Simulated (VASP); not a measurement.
# AlRu (Pm-3m) in VASP: settings compared

Aim: see how the results for AlRu move with the level of theory and the settings. Levels: r2SCAN50, PBE0. Tasks: single point.

All numbers are computed with VASP 6.6.1; they aren't measurements. Logs are shortened: lines on timing, memory, paths and dates and some standing lists are left out, and cuts for length are marked.

### Step 1. The cell of the first run

Symmetry: Pm-3m, No. 221, cubic system. Conventional cell: a = 2.992 Å, b = 2.992 Å, c = 2.992 Å, α = 90.00°, β = 90.00°, γ = 90.00°. Ru (site symmetry m-3m) has 8 Al at 2.59 Å and 6 Ru at 2.99 Å within 3.4 Å. Al (site symmetry m-3m) has 8 Ru at 2.59 Å and 6 Al at 2.99 Å within 3.4 Å.

### Step 2. Single point, r2SCAN50

POSCAR reads:

```
AlRu
1.0
    2.9916000000      0.0000000000      0.0000000000
    0.0000000000      2.9916000000      0.0000000000
    0.0000000000      0.0000000000      2.9916000000
Ru Al
1 1
Direct
    0.5000000000      0.5000000000      0.5000000000
    0.0000000000      0.0000000000      0.0000000000
```

INCAR.step1 reads:

```
SYSTEM = AlRu
ALGO = Normal
EDIFF = 1E-5
ENCUT = 460
GGA = PE
GGA_COMPAT = .False.
ISIF = 2
ISMEAR = -1
LASPH = .True.
LREAL = .False.
LWAVE = .True.
NBANDS = 16
NELM = 120
PREC = Accurate
SIGMA = 0.05
```

INCAR.step2 reads:

```
SYSTEM = AlRu
AEXX = 0.5
ALGO = Normal
EDIFF = 1E-6
ENCUT = 460
GGA_COMPAT = .False.
ISIF = 2
ISMEAR = -1
ISTART = 1
LASPH = .True.
LCHARG = .True.
LELF = .True.
LHFCALC = .True.
LMIXTAU = .True.
LREAL = .False.
LVHAR = .True.
LWAVE = .False.
METAGGA = R2SCAN
NBANDS = 16
NELM = 120
PREC = Accurate
PRECFOCK = Normal
SIGMA = 0.05
```

KPOINTS reads:

```
k-points
0
Gamma
  5 5 5
  0 0 0
```

Potentials or basis: VASP PAW PBE potentials, release 64 (Ru_sv, Al).

Command:

```sh
$ cat potpaw_PBE.64/Ru_sv/POTCAR potpaw_PBE.64/Al/POTCAR > POTCAR
$ cp INCAR.step1 INCAR
$ mpirun -np 1 vasp_std > vasp.out
$ cp INCAR.step2 INCAR
$ mpirun -np 1 vasp_std > vasp.out
```

OUTCAR:

```text
SYSTEM = AlRu
   AEXX = 0.5
   EDIFF = 1E-6
   ENCUT = 460
   ISIF = 2
   ISMEAR = -1
   ISTART = 1
   LASPH = .True.
   LHFCALC = .True.
   LREAL = .False.
   METAGGA = R2SCAN
   NELM = 120
   PREC = Accurate
   PRECFOCK = Normal

 ion  position               nearest neighbor table
   1  0.500  0.500  0.500-   2 2.59   2 2.59   2 2.59   2 2.59   2 2.59   2 2.59   2 2.59   2 2.59

   2  0.000  0.000  0.000-   1 2.59   1 2.59   1 2.59   1 2.59   1 2.59   1 2.59   1 2.59   1 2.59

  LATTYP: Found a simple cubic cell.
 ALAT       =     2.9916000000

  Lattice vectors:

 A1 = (   2.9916000000,   0.0000000000,   0.0000000000)
 A2 = (   0.0000000000,   2.9916000000,   0.0000000000)
 A3 = (   0.0000000000,   0.0000000000,   2.9916000000)

Analysis of symmetry for initial positions (statically):
=====================================================================
 Subroutine PRICEL returns:
 Original cell was already a primitive cell.

 Routine SETGRP: Setting up the symmetry group for a
 simple cubic supercell.

 Subroutine GETGRP returns: Found 48 space group operations
 (whereof 48 operations were pure point group operations)
 out of a pool of 48 trial point group operations.

The static configuration has the point symmetry O_h .

Analysis of symmetry for dynamics (positions and initial velocities):
=====================================================================
 Subroutine PRICEL returns:
 Original cell was already a primitive cell.

 Routine SETGRP: Setting up the symmetry group for a
 simple cubic supercell.

 Subroutine GETGRP returns: Found 48 space group operations
 (whereof 48 operations were pure point group operations)
 out of a pool of 48 trial point group operations.

The dynamic configuration has the point symmetry O_h .

 Subroutine INISYM returns: Found 48 space group operations
 (whereof 48 operations are pure point group operations),
 and found     1 'primitive' translations

----------------------------------------------------------------------------------------

                                     Primitive cell

  volume of cell :      26.7738

  direct lattice vectors                    reciprocal lattice vectors
     2.991600000  0.000000000  0.000000000     0.334269287  0.000000000  0.000000000
     0.000000000  2.991600000  0.000000000     0.000000000  0.334269287  0.000000000
     0.000000000  0.000000000  2.991600000     0.000000000  0.000000000  0.334269287

  length of vectors
     2.991600000  2.991600000  2.991600000     0.334269287  0.334269287  0.334269287

  position of ions in fractional coordinates (direct lattice)
     0.500000000  0.500000000  0.500000000
     0.000000000  0.000000000  0.000000000

  ion indices of the primitive-cell ions
   primitive index   ion index
                 1           1
                 2           2

----------------------------------------------------------------------------------------

 KPOINTS: k-points

Automatic generation of k-mesh.
 Grid dimensions read from file:
 generate k-points for:    5    5    5

 Generating k-lattice:

  Cartesian coordinates                     Fractional coordinates (reciprocal lattice)
     0.066853857  0.000000000  0.000000000     0.200000000  0.000000000  0.000000000
     0.000000000  0.066853857  0.000000000     0.000000000  0.200000000  0.000000000
     0.000000000  0.000000000  0.066853857     0.000000000  0.000000000  0.200000000

  Length of vectors
     0.066853857  0.066853857  0.066853857

  Shift w.r.t. Gamma in fractional coordinates (k-lattice)
     0.000000000  0.000000000  0.000000000

 Subroutine IBZKPT returns following result:
 ===========================================

 Found     10 irreducible k-points:

 Following reciprocal coordinates:
            Coordinates               Weight
  0.000000  0.000000  0.000000      1.000000
  0.200000  0.000000  0.000000      6.000000
  0.400000  0.000000  0.000000      6.000000
  0.200000  0.200000  0.000000     12.000000
  0.400000  0.200000  0.000000     24.000000
  0.400000  0.400000  0.000000     12.000000
  0.200000  0.200000  0.200000      8.000000
  0.400000  0.200000  0.200000     24.000000
  0.400000  0.400000  0.200000     24.000000
  0.400000  0.400000  0.400000      8.000000
   k-points           NKPTS =     10   k-points in BZ     NKDIM =    125   number of bands    NBANDS=     16
   number of dos      NEDOS =    301   number of ions     NIONS =      2
   total plane-waves  NPLWV =  13824
   dimension x,y,z NGX =    24 NGY =   24 NGZ =   24
   dimension x,y,z NGXF=    48 NGYF=   48 NGZF=   48
   ions per type =               1   1
   NGX,Y,Z   is equivalent  to a cutoff of  13.34, 13.34, 13.34 a.u.
   NGXF,Y,Z  is equivalent  to a cutoff of  26.67, 26.67, 26.67 a.u.
 SYSTEM =  AlRu
   PREC   = accura    normal or accurate (medium, high low for compatibility)
   ISTART =      1    job   : 0-new  1-cont  2-samecut
   ICHARG =      0    charge: 1-file 2-atom 10-const
   ISPIN  =      1    spin polarized calculation?
   LNONCOLLINEAR =      F non collinear calculations
   LSORBIT =      F    spin-orbit coupling
   LASPH  =      T    aspherical Exc in radial PAW
   ENCUT  =  460.0 eV  33.81 Ry    5.81 a.u.   5.23  5.23  5.23*2*pi/ulx,y,z
   NELM   =    120;   NELMIN=  2; NELMDL=  0     # of ELM steps
   EDIFF  = 0.1E-05   stopping-criterion for ELM
   LREAL  =      F    real-space projection
   EDIFFG = 0.1E-04   stopping-criterion for IOM
   NSW    =      0    number of steps for IOM
   IBRION =     -1    ionic relax: 0-MD 1-quasi-New 2-CG
   NFREE  =      0    steps in history (QN), initial steepest desc. (CG)
   ISIF   =      2    stress and relaxation
   ISYM   =      3    0-nonsym 1-usesym 2-fastsym
   POTIM  = 0.5000    time-step for ionic-motion
   TEBEG  =    0.0;   TEEND  =   0.0 temperature during run
   PSTRESS=    0.0 pullay stress
   NELECT =      19.0000    total number of electrons
   NUPDOWN=      -1.0000    fix difference up-down
   EMIN   =  10.00;   EMAX   =-10.00  energy-range for DOS
   EFERMI =   0.00;   METHOD = LEGACY
   ISMEAR =    -1;   SIGMA  =   0.05  broadening in eV -4-tet -1-fermi 0-gaus
   EFERMI_NEDOS =   21; number of points for ismear=-14 and -15
   IALGO  =     38    algorithm
   IMIX   =      1    mixing-type and parameters
     AMIX     =   0.40;   BMIX     =  1.00
     AMIX_MAG =   1.60;   BMIX_MAG =  1.00
  volume/ion in A,a.u.               =      13.39        90.34
  Fermi-wavevector in a.u.,A,eV,Ry     =   1.460234  2.759442 29.011483  2.132284
  Thomas-Fermi vector in A             =   2.576708
   LORBIT       =      0    0 simple, 1 ext, 2 COOP (PROOUT), +10 PAW based schemes
   METAGGA = R2SCAN    functional components
   LHFCALC =     T    Hartree Fock is set to
   PRECFOCK=normal    Normal, Fast or Accurate (Low or Medium for compatibility)
   ENCUT4O =  -1.0   cutoff for four orbital integrals eV
   NKREDX  =     1    reduce k-point grid by
   NKREDY  =     1    reduce k-point grid by
   NKREDZ  =     1    reduce k-point grid by
   AEXX    =    0.5000 exact exchange contribution
   HFSCREEN=    0.0000 screening length (either q_TF or 0.3 A-1)
   HFSCREENC=   0.0000 screening length for correlation (either q_TF or 0.3 A-1)
   ENCUTFOCK=  -1.0 apply spherical cutoff to Coloumb kernel
   IVDW    =     0    specifies the selected vdW correction
   LEPSILON=     F    determine dielectric tensor
   LRPA    =     F    only Hartree local field effects (RPA)
 non-spin polarized calculation
  energy-cutoff  :      460.00
  volume of cell :       26.77
 maximum number of plane-waves:       619
 NGX is ok and might be reduce to    24

 number of electron      18.9999997 magnetization

 Free energy of the ion-electron system (eV)
  ---------------------------------------------------
  ext. energy  EPLUGINS =         0.00000000
  ---------------------------------------------------
  free energy    TOTEN  =       -31.87283610 eV

  energy without entropy =      -31.86559942  energy(sigma->0) =      -31.86921776

 E-fermi :  11.0306     XC(G=0):  -7.5458

 val. band max:       10.9263053875   @ k =   0.4000   0.4000   0.2000
 cond. band min:      11.2136559504   @ k =   0.2000   0.0000   0.0000
 fundamental gap:      0.2873505628
 Fermi energy:        11.0306134622

 k-point     1 :       0.0000    0.0000    0.0000
  band No.  band energies     occupation
      1     -70.7217      2.00000
      2     -37.5610      2.00000
      3     -37.5610      2.00000
      4     -37.5610      2.00000
      5      -1.8924      2.00000
      6       5.7444      2.00000
[... 8 lines left out ...]
     15      25.7798      0.00000
     16      30.3207      0.00000

 k-point     2 :       0.2000    0.0000    0.0000
  band No.  band energies     occupation
      1     -70.7135      2.00000
      2     -37.6718      2.00000
      3     -37.5510      2.00000
      4     -37.5510      2.00000
      5      -0.9348      2.00000
      6       5.9405      2.00000
[... 8 lines left out ...]
     15      27.3814      0.00000
     16      32.5640      0.00000

 k-point     3 :       0.4000    0.0000    0.0000
  band No.  band energies     occupation
      1     -70.7005      2.00000
      2     -37.8500      2.00000
      3     -37.5372      2.00000
      4     -37.5372      2.00000
      5       1.5862      2.00000
      6       4.6853      2.00000
[... 8 lines left out ...]
     15      27.9507      0.00000
     16      28.7926      0.00000

 k-point     4 :       0.2000    0.2000    0.0000
  band No.  band energies     occupation
      1     -70.7055      2.00000
      2     -37.6625      2.00000
      3     -37.6611      2.00000
      4     -37.5388      2.00000
      5      -0.0488      2.00000
      6       6.0434      2.00000
[... 8 lines left out ...]
     15      29.0617      0.00000
     16      30.4249      0.00000
[... 58 lines left out ...]
 k-point     8 :       0.4000    0.2000    0.2000
  band No.  band energies     occupation
      1     -70.6840      2.00000
      2     -37.8306      2.00000
      3     -37.6363      2.00000
      4     -37.6353      2.00000
      5       2.5285      2.00000
      6       5.2990      2.00000
[... 8 lines left out ...]
     15      24.7279      0.00000
     16      29.3402      0.00000

 k-point     9 :       0.4000    0.4000    0.2000
  band No.  band energies     occupation
      1     -70.6707      2.00000
      2     -37.8152      2.00000
      3     -37.8144      2.00000
      4     -37.6195      2.00000
      5       2.8177      2.00000
      6       5.3861      2.00000
[... 8 lines left out ...]
     15      26.4233      0.00000
     16      26.9289      0.00000

 k-point    10 :       0.4000    0.4000    0.4000
  band No.  band energies     occupation
      1     -70.6573      2.00000
      2     -37.8001      2.00000
      3     -37.7972      2.00000
      4     -37.7972      2.00000
      5       3.5614      2.00000
      6       4.3281      2.00000
[... 8 lines left out ...]
     15      23.4289      0.00000
     16      23.8391      0.00000

------------------------ aborting loop because EDIFF is reached ----------------------------------------

  FORCE on cell =-STRESS in cart. coord.  units (eV):
  Direction    XX          YY          ZZ          XY          YZ          ZX
  --------------------------------------------------------------------------------------
  -------------------------------------------------------------------------------------
  Total       -2.1882782     -2.1882782     -2.1882782     -0.0000000     -0.0000000      0.0000000
  in kB     -130.9491078   -130.9491078   -130.9491078     -0.0000000     -0.0000000      0.0000000
  external PRESSURE =    -130.9491078 kB  Pullay stress =       0.0000000 kB

 VOLUME and BASIS-vectors are now :
 -----------------------------------------------------------------------------
  energy-cutoff  :      460.00
  volume of cell :       26.77
      direct lattice vectors                 reciprocal lattice vectors
     2.991600000  0.000000000  0.000000000     0.334269287  0.000000000  0.000000000
     0.000000000  2.991600000  0.000000000     0.000000000  0.334269287  0.000000000
     0.000000000  0.000000000  2.991600000     0.000000000  0.000000000  0.334269287

 POSITION                                       TOTAL-FORCE (eV/Angst)
 -----------------------------------------------------------------------------------
      1.49580      1.49580      1.49580         0.000000      0.000000      0.000000
      0.00000      0.00000      0.00000         0.000000      0.000000      0.000000
 -----------------------------------------------------------------------------------
    total drift:                                0.000000      0.000000      0.000000

  FREE ENERGIE OF THE ION-ELECTRON SYSTEM (eV)
  ---------------------------------------------------
  free  energy   TOTEN  =       -31.8728361029 eV

  energy  without entropy=      -31.8655994207  energy(sigma->0) =      -31.86921776
```

Run time: 11 min. Hardware: 1 thread of AMD EPYC 7R13 (Zen 3), shared host; peak memory 0.12 GiB.

What came out:

```
Free energy            : -31.8728 eV
Pressure               : -13.1 GPa
Band gap on the k mesh : zero (an odd number of electrons rules out a gap without spin polarisation)
```

Levels at points of the mesh, in eV from the Fermi level:
| k point | band 6 | band 7 | band 8 | band 9 | band 10 | band 11 | band 12 | band 13 | band 14 | band 15 |
| --- | --- | --- | --- | --- | --- | --- | --- | --- | --- | --- |
| (0.00, 0.00, 0.00) | -5.29 | -5.29 | -1.10 | -1.10 | -1.10 | 8.76 | 8.76 | 8.76 | 14.75 | 14.75 |

Caveat: the k points lie up to 0.42 Å⁻¹ apart, too coarse for converged energies and pressures of a metal; the PAW data sets were made with another functional, which shifts forces and pressure a little.

### Step 3. Single point, PBE0

POSCAR is that of step 2.

INCAR.step1 reads:

```
  PREC = Accurate
  ENCUT = 420
  EDIFF = 1E-5
  ISMEAR = -1
  SIGMA = 0.05
  LREAL = False
  LASPH = True
  NELM = 120
  ALGO = Normal
  ISIF = 2
  LWAVE = True
  LCHARG = False
  GGA = PE
  NBANDS = 16
  GGA_COMPAT = False
```

INCAR.step2 reads:

```
  PREC = Accurate
  ENCUT = 420
  EDIFF = 1E-6
  ISMEAR = -1
  SIGMA = 0.05
  LREAL = False
  LASPH = True
  NELM = 120
  ALGO = Normal
  ISIF = 2
  LWAVE = False
  LCHARG = False
  GGA = PE
  LHFCALC = True
  AEXX = 0.25
  PRECFOCK = Normal
  ISTART = 1
  NBANDS = 16
  GGA_COMPAT = False
```

KPOINTS reads:

```
Automatic mesh
0
Gamma
  6 6 6
```

Potentials or basis: VASP PAW PBE potentials, release 64 (Ru_sv, Al).

Command:

```sh
$ cat potpaw_PBE.64/Ru_sv/POTCAR potpaw_PBE.64/Al/POTCAR > POTCAR
$ cp INCAR.step1 INCAR
$ mpirun -np 1 vasp_std > vasp.out
$ cp INCAR.step2 INCAR
$ mpirun -np 1 vasp_std > vasp.out
```

OUTCAR:

```text
PREC = Accurate
   ENCUT = 420
   EDIFF = 1E-6
   ISMEAR = -1
   LREAL = False
   LASPH = True
   NELM = 120
   ISIF = 2
   GGA = PE
   LHFCALC = True
   AEXX = 0.25
   PRECFOCK = Normal
   ISTART = 1

 ion  position               nearest neighbor table
   1  0.500  0.500  0.500-   2 2.59   2 2.59   2 2.59   2 2.59   2 2.59   2 2.59   2 2.59   2 2.59

   2  0.000  0.000  0.000-   1 2.59   1 2.59   1 2.59   1 2.59   1 2.59   1 2.59   1 2.59   1 2.59

  LATTYP: Found a simple cubic cell.
 ALAT       =     2.9916000000

  Lattice vectors:

 A1 = (   2.9916000000,   0.0000000000,   0.0000000000)
 A2 = (   0.0000000000,   2.9916000000,   0.0000000000)
 A3 = (   0.0000000000,   0.0000000000,   2.9916000000)

Analysis of symmetry for initial positions (statically):
=====================================================================
 Subroutine PRICEL returns:
 Original cell was already a primitive cell.

 Routine SETGRP: Setting up the symmetry group for a
 simple cubic supercell.
[... 166 lines left out ...]
  free energy    TOTEN  =       -17.94658555 eV

  energy without entropy =      -17.94310701  energy(sigma->0) =      -17.94484628

 E-fermi :  11.2821     XC(G=0):  -9.8961

 val. band max:       11.0446081467   @ k =   0.3333   0.3333   0.3333
 cond. band min:      11.3349760240   @ k =   0.5000   0.1667   0.0000
 fundamental gap:      0.2903678773
 Fermi energy:        11.2821166981

 k-point     1 :       0.0000    0.0000    0.0000
  band No.  band energies     occupation
      1     -64.8505      2.00000
      2     -33.3980      2.00000
      3     -33.3980      2.00000
      4     -33.3980      2.00000
      5       0.3085      2.00000
      6       7.0812      2.00000
[... 357 lines left out ...]
      3     -33.6049      2.00000
      4     -33.6049      2.00000
      5       5.7153      2.00000
      6       5.7153      2.00000
[... 8 lines left out ...]
     15      21.5365      0.00000
     16      21.5365      0.00000

------------------------ aborting loop because EDIFF is reached ----------------------------------------

  FORCE on cell =-STRESS in cart. coord.  units (eV):
  Direction    XX          YY          ZZ          XY          YZ          ZX
  --------------------------------------------------------------------------------------
  -------------------------------------------------------------------------------------
  Total       -0.9225079     -0.9225079     -0.9225079      0.0000000      0.0000000     -0.0000000
  in kB      -55.2039452    -55.2039452    -55.2039452      0.0000000      0.0000000     -0.0000000
  external PRESSURE =     -55.2039452 kB  Pullay stress =       0.0000000 kB

 VOLUME and BASIS-vectors are now :
 -----------------------------------------------------------------------------
  energy-cutoff  :      420.00
  volume of cell :       26.77
      direct lattice vectors                 reciprocal lattice vectors
     2.991600000  0.000000000  0.000000000     0.334269287  0.000000000  0.000000000
     0.000000000  2.991600000  0.000000000     0.000000000  0.334269287  0.000000000
     0.000000000  0.000000000  2.991600000     0.000000000  0.000000000  0.334269287

 POSITION                                       TOTAL-FORCE (eV/Angst)
 -----------------------------------------------------------------------------------
      1.49580      1.49580      1.49580         0.000000      0.000000      0.000000
      0.00000      0.00000      0.00000         0.000000      0.000000      0.000000
 -----------------------------------------------------------------------------------
    total drift:                                0.000000      0.000000      0.000000

  FREE ENERGIE OF THE ION-ELECTRON SYSTEM (eV)
  ---------------------------------------------------
  free  energy   TOTEN  =       -17.9465855505 eV

  energy  without entropy=      -17.9431070140  energy(sigma->0) =      -17.94484628
```

OUTCAR.step1:

```text
PREC = Accurate
   ENCUT = 420
   EDIFF = 1E-5
   ISMEAR = -1
   LREAL = False
[... 596 lines left out ...]
      1.49580      1.49580      1.49580         0.000000      0.000000      0.000000
      0.00000      0.00000      0.00000         0.000000      0.000000      0.000000
 -----------------------------------------------------------------------------------
    total drift:                               -0.000000      0.000000      0.000000

  FREE ENERGIE OF THE ION-ELECTRON SYSTEM (eV)
  ---------------------------------------------------
  free  energy   TOTEN  =       -14.3081306330 eV

  energy  without entropy=      -14.2898659089  energy(sigma->0) =      -14.29899827
```

Run time: 8.9 min. Hardware: 1 thread of Intel Xeon 6975P-C (Granite Rapids), shared host; peak memory 0.13 GiB.

Results:

* Free energy: -17.9466 eV
* Pressure: -5.5 GPa
* Band gap on the k mesh: zero (an odd number of electrons rules out a gap without spin polarisation)

Caveat: the cell stands under tension; the PAW data sets were made with another functional, which shifts forces and pressure a little.

The gap in the log of VASP goes by the Fermi energy; the results here count the filled bands.